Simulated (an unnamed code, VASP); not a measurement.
**Ba2SeS in VASP and in the unnamed code**

```
S Se Ba
1.0
     2.33274    1.34681    7.62420
    -2.33274    1.34681    7.62420
     0.00000   -2.69362    7.62420
S Se Ba
1 1 2
Direct
  0.00000 0.00000 0.00000
  0.50000 0.50000 0.50000
  0.25267 0.25267 0.25267
  0.74733 0.74733 0.74733
```

Alike in both runs: task single point; functional r2SCAN; k mesh 6 × 6 × 6; no spin polarisation.

|  | VASP | unnamed code |
| --- | --- | --- |
| version | VASP 6.6.1 | unnamed code |
| potentials or method | VASP PAW PBE potentials, release 64 (S, Se, Ba_sv) | plane waves, PAW |
| plane-wave cutoff (eV) | 520 | 500 |
| occupations | gaussian, width 0.01 eV | fixed |
| valence electrons in the cell | 32 | 42 |

|  | VASP | unnamed code | unnamed code less VASP |
| --- | --- | --- | --- |
| gap on the k mesh at the Fermi level (eV) | 2.40 | 2.47 | +0.076 |
| pressure (GPa) | -0.7 | -1.1 | -0.45 |
| rms of the force components (eV/Å) | 0.004 | 0.003 | -0.0005 |

VASP's potentials were made for PBE, not for r2SCAN. Atom by atom the forces differ by 0.001 eV/Å (rms over components). VASP's potentials hold 32 valence electrons a cell and the unnamed code's 42, so a difference there can come from the potentials and not from the codes.

Neither program's run includes spin-orbit coupling.

How long it took:

|  | VASP | unnamed code |
| --- | --- | --- |
| wall time | not given | 7.2 s |
| run on | 1 core | 2 threads |
| processor | Intel Xeon 6975P-C (Granite Rapids) | Arm Neoverse V2 |
| launch command | `mpirun -np 1 vasp_std > vasp.out` | `dft run input.yaml --threads 2 --pin off --max-ram 2764MiB --backend cpu --events-out ev --progress --plain --runs-dir out` |

Each run was timed once on a host shared with other jobs, which can slow it. A time includes anything else that the run computed. The unnamed code was a development build.
